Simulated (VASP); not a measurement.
# K2HfSe3 (P4/mmm) in VASP: further runs

The runs below take K2HfSe3 through single point, relaxation of cell and atoms, with PBE.

Program: VASP 6.6.1. These are calculated values, not measurements. Logs are shortened: lines on timing, memory, paths and dates and some standing lists are left out, and cuts for length are marked.

### 1 The cell of the first run

Symmetry: P4/mmm, No. 123, tetragonal system. The conventional cell has a = 4.623 Å, b = 4.623 Å, c = 10.733 Å, α = 90.00°, β = 90.00°, γ = 90.00°. K (site symmetry 4/mmm) has 12 Se at 3.27 to 4.13 Å within 4.3 Å. K (site symmetry 4/mmm) has 2 Se at 2.84 Å and 4 Hf at 3.27 Å within 3.7 Å. Hf (site symmetry 4/mmm) has 4 K at 3.27 Å and 8 Se at 4.33 Å within 4.4 Å. Se (site symmetry 4mm) has 1 Se at 2.52 Å and 1 K at 2.84 Å within 3.3 Å. Se (site symmetry 4/mmm) has 2 Se at 2.52 Å and 4 K at 3.27 Å within 3.3 Å.

The cell was generated, and may not be a known phase.

### 2 Single point, PBE

Contents of INCAR:

```
PREC     = Accurate       # precision mode
ENCUT    = 520            # plane-wave cutoff, eV
EDIFF    = 1E-7           # SCF threshold, eV
ISMEAR   = 0              # smearing method
SIGMA    = 0.1            # smearing width, eV
LREAL    = F              # projectors in reciprocal space
LASPH    = T              # aspherical terms in the spheres
NELM     = 60             # most SCF steps
ALGO     = Normal         # electronic algorithm
ISIF     = 2              # what is computed and relaxed
LWAVE    = F              # write WAVECAR
LCHARG   = T              # write CHGCAR
GGA      = PE             # functional
LELF     = T              # ELF
LVHAR    = T            
NBANDS   = 32             # bands
```

Contents of KPOINTS:

```
regular mesh
0
Gamma
  8 8 4
```

Contents of POSCAR:

```
K2HfSe3
1.0
    4.6228973550      0.0000000000      0.0000000000
    0.0000000000      4.6228973550      0.0000000000
    0.0000000000      0.0000000000     10.7330484990
K Hf Se
2 1 3
Direct
    0.5000000000      0.5000000000      0.5000000000
    0.0000000000      0.0000000000      0.0000000000
    0.5000000000      0.5000000000      0.0000000000
    0.0000000000      0.0000000000      0.7349327189
    0.0000000000      0.0000000000      0.2650672811
    0.0000000000      0.0000000000      0.5000000000
```

Potentials or basis: VASP PAW PBE potentials, release 64 (K_sv, Hf_pv, Se).

Run with:

```
$ cat potpaw_PBE.64/K_sv/POTCAR potpaw_PBE.64/Hf_pv/POTCAR potpaw_PBE.64/Se/POTCAR > POTCAR
$ mpirun -np 1 vasp_std > vasp.out
```

OUTCAR:

```text
PREC = Accurate
   ENCUT = 520
   EDIFF = 1E-7
   ISMEAR = 0
   LREAL = F
   LASPH = T
   NELM = 60
   ISIF = 2
   GGA = PE

 ion  position               nearest neighbor table
   1  0.500  0.500  0.500-   6 3.27   6 3.27   6 3.27   6 3.27
   2  0.000  0.000  0.000-   4 2.84   5 2.84   3 3.27   3 3.27   3 3.27   3 3.27
   3  0.500  0.500  0.000-   2 3.27   2 3.27   2 3.27   2 3.27
   4  0.000  0.000  0.735-   6 2.52   2 2.84
   5  0.000  0.000  0.265-   6 2.52   2 2.84
   6  0.000  0.000  0.500-   4 2.52   5 2.52   1 3.27   1 3.27   1 3.27   1 3.27

  LATTYP: Found a simple tetragonal cell.
 ALAT       =     4.6228973550
 C/A-ratio  =     2.3217146466

  Lattice vectors:

 A1 = (   4.6228973550,   0.0000000000,   0.0000000000)
 A2 = (   0.0000000000,   4.6228973550,   0.0000000000)
 A3 = (   0.0000000000,   0.0000000000,  10.7330484990)

Analysis of symmetry for initial positions (statically):
=====================================================================
 Subroutine PRICEL returns:
 Original cell was already a primitive cell.

 Routine SETGRP: Setting up the symmetry group for a
 simple tetragonal supercell.

 Subroutine GETGRP returns: Found 16 space group operations
 (whereof 16 operations were pure point group operations)
 out of a pool of 16 trial point group operations.

The static configuration has the point symmetry D_4h.

Analysis of symmetry for dynamics (positions and initial velocities):
=====================================================================
 Subroutine PRICEL returns:
 Original cell was already a primitive cell.

 Routine SETGRP: Setting up the symmetry group for a
 simple tetragonal supercell.

 Subroutine GETGRP returns: Found 16 space group operations
 (whereof 16 operations were pure point group operations)
 out of a pool of 16 trial point group operations.

The dynamic configuration has the point symmetry D_4h.

 Subroutine INISYM returns: Found 16 space group operations
 (whereof 16 operations are pure point group operations),
 and found     1 'primitive' translations

----------------------------------------------------------------------------------------

                                     Primitive cell

  volume of cell :     229.3779

  direct lattice vectors                    reciprocal lattice vectors
     4.622897355  0.000000000  0.000000000     0.216314558  0.000000000  0.000000000
     0.000000000  4.622897355  0.000000000     0.000000000  0.216314558  0.000000000
     0.000000000  0.000000000 10.733048499     0.000000000  0.000000000  0.093170174

  length of vectors
     4.622897355  4.622897355 10.733048499     0.216314558  0.216314558  0.093170174

  position of ions in fractional coordinates (direct lattice)
     0.500000000  0.500000000  0.500000000
     0.000000000  0.000000000  0.000000000
     0.500000000  0.500000000  0.000000000
     0.000000000  0.000000000  0.734932719
     0.000000000  0.000000000  0.265067281
     0.000000000  0.000000000  0.500000000

  ion indices of the primitive-cell ions
   primitive index   ion index
                 1           1
                 2           2
                 3           3
                 4           4
                 5           5
                 6           6

----------------------------------------------------------------------------------------

 KPOINTS: regular mesh

Automatic generation of k-mesh.
 Grid dimensions read from file:
 generate k-points for:    8    8    4

 Generating k-lattice:

  Cartesian coordinates                     Fractional coordinates (reciprocal lattice)
     0.027039320  0.000000000  0.000000000     0.125000000  0.000000000  0.000000000
     0.000000000  0.027039320  0.000000000     0.000000000  0.125000000  0.000000000
     0.000000000  0.000000000  0.023292544     0.000000000  0.000000000  0.250000000

  Length of vectors
     0.027039320  0.027039320  0.023292544

  Shift w.r.t. Gamma in fractional coordinates (k-lattice)
     0.000000000  0.000000000  0.000000000

 Subroutine IBZKPT returns following result:
 ===========================================

 Found     45 irreducible k-points:

 Following reciprocal coordinates:
            Coordinates               Weight
  0.000000  0.000000  0.000000      1.000000
  0.125000  0.000000  0.000000      4.000000
  0.250000  0.000000  0.000000      4.000000
  0.375000  0.000000  0.000000      4.000000
  0.500000  0.000000  0.000000      2.000000
  0.125000  0.125000  0.000000      4.000000
[... 16 lines left out ...]
  0.375000  0.125000  0.250000     16.000000
  0.500000  0.125000  0.250000      8.000000
 [... further k-points ...]
   k-points           NKPTS =     45   k-points in BZ     NKDIM =     45   number of bands    NBANDS=     32
   number of dos      NEDOS =    301   number of ions     NIONS =      6
   total plane-waves  NPLWV = 103680
   dimension x,y,z NGX =    36 NGY =   36 NGZ =   80
   dimension x,y,z NGXF=    72 NGYF=   72 NGZF=  160
   ions per type =               2   1   3
   NGX,Y,Z   is equivalent  to a cutoff of  12.95, 12.95, 12.39 a.u.
   NGXF,Y,Z  is equivalent  to a cutoff of  25.89, 25.89, 24.78 a.u.
 SYSTEM =  unknown system
   PREC   = accura    normal or accurate (medium, high low for compatibility)
   ISTART =      0    job   : 0-new  1-cont  2-samecut
   ICHARG =      2    charge: 1-file 2-atom 10-const
   ISPIN  =      1    spin polarized calculation?
   LNONCOLLINEAR =      F non collinear calculations
   LSORBIT =      F    spin-orbit coupling
   LASPH  =      T    aspherical Exc in radial PAW
   ENCUT  =  520.0 eV  38.22 Ry    6.18 a.u.   8.60  8.60 19.96*2*pi/ulx,y,z
   NELM   =     60;   NELMIN=  2; NELMDL= -5     # of ELM steps
   EDIFF  = 0.1E-06   stopping-criterion for ELM
   LREAL  =      F    real-space projection
   EDIFFG = 0.1E-05   stopping-criterion for IOM
   NSW    =      0    number of steps for IOM
   IBRION =     -1    ionic relax: 0-MD 1-quasi-New 2-CG
   NFREE  =      0    steps in history (QN), initial steepest desc. (CG)
   ISIF   =      2    stress and relaxation
   ISYM   =      2    0-nonsym 1-usesym 2-fastsym
   POTIM  = 0.5000    time-step for ionic-motion
   TEBEG  =    0.0;   TEEND  =   0.0 temperature during run
   PSTRESS=    0.0 pullay stress
   NELECT =      46.0000    total number of electrons
   NUPDOWN=      -1.0000    fix difference up-down
   EMIN   =  10.00;   EMAX   =-10.00  energy-range for DOS
   EFERMI =   0.00;   METHOD = LEGACY
   ISMEAR =     0;   SIGMA  =   0.10  broadening in eV -4-tet -1-fermi 0-gaus
   EFERMI_NEDOS =   21; number of points for ismear=-14 and -15
   IALGO  =     38    algorithm
   IMIX   =      4    mixing-type and parameters
     AMIX     =   0.40;   BMIX     =  1.00
     AMIX_MAG =   1.60;   BMIX_MAG =  1.00
  volume/ion in A,a.u.               =      38.23       257.99
  Fermi-wavevector in a.u.,A,eV,Ry     =   0.958246  1.810822 12.493345  0.918235
  Thomas-Fermi vector in A             =   2.087336
   LORBIT       =      0    0 simple, 1 ext, 2 COOP (PROOUT), +10 PAW based schemes
   GGA     = PE    functional components
   LHFCALC =     F    Hartree Fock is set to
   AEXX    =    0.0000 exact exchange contribution
   IVDW    =     0    specifies the selected vdW correction
   LEPSILON=     F    determine dielectric tensor
   LRPA    =     F    only Hartree local field effects (RPA)
 non-spin polarized calculation
 Gauss-broadening in eV      SIGMA  =   0.10
  energy-cutoff  :      520.00
  volume of cell :      229.38
 maximum number of plane-waves:      6207
 NGX is ok and might be reduce to    36

 number of electron      46.0000012 magnetization

 Free energy of the ion-electron system (eV)
  ---------------------------------------------------
  ext. energy  EPLUGINS =         0.00000000
  ---------------------------------------------------
  free energy    TOTEN  =       -18.71705661 eV

  energy without entropy =      -18.68317280  energy(sigma->0) =      -18.70011470

 E-fermi :   0.3812     XC(G=0):  -7.5973

 val. band max:        0.3761717241   @ k =   0.1250   0.0000   0.0000
 cond. band min:       0.4034102925   @ k =   0.2500   0.0000   0.5000
 fundamental gap:      0.0272385684
 Fermi energy:         0.3811842370

 k-point     1 :       0.0000    0.0000    0.0000
  band No.  band energies     occupation
      1     -32.7651      2.00000
      2     -32.5040      2.00000
      3     -32.5040      2.00000
      4     -29.5921      2.00000
      5     -29.3965      2.00000
      6     -13.3775      2.00000
[... 24 lines left out ...]
     31       4.3628      0.00000
     32       4.6541      0.00000

 k-point     2 :       0.1250    0.0000    0.0000
  band No.  band energies     occupation
      1     -32.7650      2.00000
      2     -32.5052      2.00000
      3     -32.5039      2.00000
      4     -29.5909      2.00000
      5     -29.3962      2.00000
      6     -13.3756      2.00000
[... 24 lines left out ...]
     31       4.4112      0.00000
     32       4.8955      0.00000

 k-point     3 :       0.2500    0.0000    0.0000
  band No.  band energies     occupation
      1     -32.7649      2.00000
      2     -32.5079      2.00000
      3     -32.5037      2.00000
      4     -29.5878      2.00000
      5     -29.3954      2.00000
      6     -13.3710      2.00000
[... 24 lines left out ...]
     31       4.4709      0.00000
     32       4.5744      0.00000

 k-point     4 :       0.3750    0.0000    0.0000
  band No.  band energies     occupation
      1     -32.7648      2.00000
      2     -32.5107      2.00000
      3     -32.5035      2.00000
      4     -29.5847      2.00000
      5     -29.3946      2.00000
      6     -13.3664      2.00000
[... 654 lines left out ...]
     31       4.2424      0.00000
     32       4.8112      0.00000

 k-point    23 :       0.3750    0.1250    0.2500
  band No.  band energies     occupation
      1     -32.7648      2.00000
      2     -32.5103      2.00000
      3     -32.5043      2.00000
      4     -29.5850      2.00000
      5     -29.3943      2.00000
      6     -13.4500      2.00000
[... 24 lines left out ...]
     31       4.0981      0.00000
     32       4.4425      0.00000

 k-point    24 :       0.5000    0.1250    0.2500
  band No.  band energies     occupation
      1     -32.7648      2.00000
      2     -32.5113      2.00000
      3     -32.5041      2.00000
      4     -29.5840      2.00000
      5     -29.3940      2.00000
      6     -13.4572      2.00000
[... 24 lines left out ...]
     31       3.9781      0.00000
     32       4.2898      0.00000

 [... further k-points ...]

------------------------ aborting loop because EDIFF is reached ----------------------------------------

  FORCE on cell =-STRESS in cart. coord.  units (eV):
  Direction    XX          YY          ZZ          XY          YZ          ZX
  --------------------------------------------------------------------------------------
  -------------------------------------------------------------------------------------
  Total        0.0411375      0.0411375      0.0603020      0.0000000      0.0000000      0.0000000
  in kB        0.2873405      0.2873405      0.4212024      0.0000000      0.0000000      0.0000000
  external PRESSURE =       0.3319611 kB  Pullay stress =       0.0000000 kB

 VOLUME and BASIS-vectors are now :
 -----------------------------------------------------------------------------
  energy-cutoff  :      520.00
  volume of cell :      229.38
      direct lattice vectors                 reciprocal lattice vectors
     4.622897355  0.000000000  0.000000000     0.216314558  0.000000000  0.000000000
     0.000000000  4.622897355  0.000000000     0.000000000  0.216314558  0.000000000
     0.000000000  0.000000000 10.733048499     0.000000000  0.000000000  0.093170174

 POSITION                                       TOTAL-FORCE (eV/Angst)
 -----------------------------------------------------------------------------------
      2.31145      2.31145      5.36652         0.000000      0.000000      0.000000
      0.00000      0.00000      0.00000         0.000000      0.000000      0.000000
      2.31145      2.31145      0.00000         0.000000      0.000000      0.000000
      0.00000      0.00000      7.88807         0.000000     -0.000000     -0.015203
      0.00000      0.00000      2.84498        -0.000000     -0.000000      0.015203
      0.00000      0.00000      5.36652         0.000000      0.000000      0.000000
 -----------------------------------------------------------------------------------
    total drift:                                0.000000      0.000000      0.000000

  FREE ENERGIE OF THE ION-ELECTRON SYSTEM (eV)
  ---------------------------------------------------
  free  energy   TOTEN  =       -18.7170566055 eV

  energy  without entropy=      -18.6831727956  energy(sigma->0) =      -18.70011470
```

Wall time 3.6 min (1 thread of Intel Xeon 6975P-C (Granite Rapids), shared host); peak memory 0.52 GiB.

What came out:

```
Free energy            : -18.7171 eV
Pressure               : 0.0 GPa
Largest force          : 0.015 eV/Å
Band gap on the k mesh : zero (bands 23 and 24 overlap by 0.32 eV)
```

Forces in eV/Å, atoms in the order of the input:
```
K    0.000  0.000  0.000
K    0.000  0.000  0.000
Hf   0.000  0.000  0.000
Se   0.000  0.000 -0.015
Se   0.000  0.000  0.015
Se   0.000  0.000  0.000
```

Caveat: spin-orbit coupling is left out, which moves the levels of the heavy elements.

(Part 1 of 2 ends here.)

The gap in the log of VASP goes by the Fermi energy; the results here count the filled bands.